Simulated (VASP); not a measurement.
Wanted: the native input for a VASP 6.6.1 run.

- Task: relaxation of cell and atoms
- Functional: PBE
- Potentials or basis: VASP PAW PBE potentials, release 64 (Sc_sv, Br)
- Cutoff: 600 eV
- k mesh: 3 × 3 × 4
- Occupations: gaussian, width 0.1 eV
- Spin: no spin polarisation
- Dipole correction: no
- Further INCAR settings: ALGO = Normal; EDIFF = 1e-06; IBRION = 2; EDIFFG = -0.04; NSW = 90; ISIF = 3

The structure of Sc4Br lies in POSCAR:

```
Sc4Br
1.0
    5.8701093800      0.0000000000      0.0000000000
   -2.9350546900      5.0836638400      0.0000000000
    0.0000000000      0.0000000000      4.4721145800
Sc Br
4 1
Direct
    0.5000000000      0.0000000000      0.5000000000
    0.0000000000      0.5000000000      0.5000000000
    0.5000000000      0.5000000000      0.5000000000
    0.0000000000      0.0000000000      0.5000000000
    0.0000000000      0.0000000000      0.0000000000
```

The cell was generated, and may not be a known phase.

One way to write it, as run:

INCAR

```
SYSTEM = Sc4Br
ALGO = Normal ; EDIFF = 1E-6
EDIFFG = -0.04 ; ENCUT = 600
GGA = PE ; IBRION = 2
ISIF = 3 ; ISMEAR = 0
LASPH = .True. ; LCHARG = .False.
LREAL = .False. ; LWAVE = .False.
NELM = 80 ; NSW = 90
PREC = Accurate ; SIGMA = 0.1
```

KPOINTS

```
k-points
0
Gamma
  3 3 4
  0 0 0
```

Potentials or basis: VASP PAW PBE potentials, release 64 (Sc_sv, Br).

Command:

```console
$ cat potpaw_PBE.64/Sc_sv/POTCAR potpaw_PBE.64/Br/POTCAR > POTCAR
$ mpirun -np 1 vasp_std > vasp.out
```

Results of the run:

* Relaxed volume: 35.05 Å³/atom
* Relaxed cell: a = 6.328 Å, b = 6.328 Å, c = 5.054 Å, α = 90.00°, β = 90.00°, γ = 120.00°
* Space group after relaxing (to 0.1 Å): P6/mmm (No. 191)
* Energy gained by relaxing: 278.8 meV/atom
* Ionic steps: 7
* Pressure after relaxing: 0.0 GPa
* Band gap on the k mesh: zero (an odd number of electrons rules out a gap without spin polarisation)

Caveat: the k points lie up to 0.38 Å⁻¹ apart in the final cell, too coarse for converged energies and pressures of a metal; the volume moved by over 15 % at a fixed basis, so the end points are rough.

Wall time 8.9 min on 1 thread of Oxide Virtual Turin-like Processor, on a shared host, peak memory 0.26 GiB.
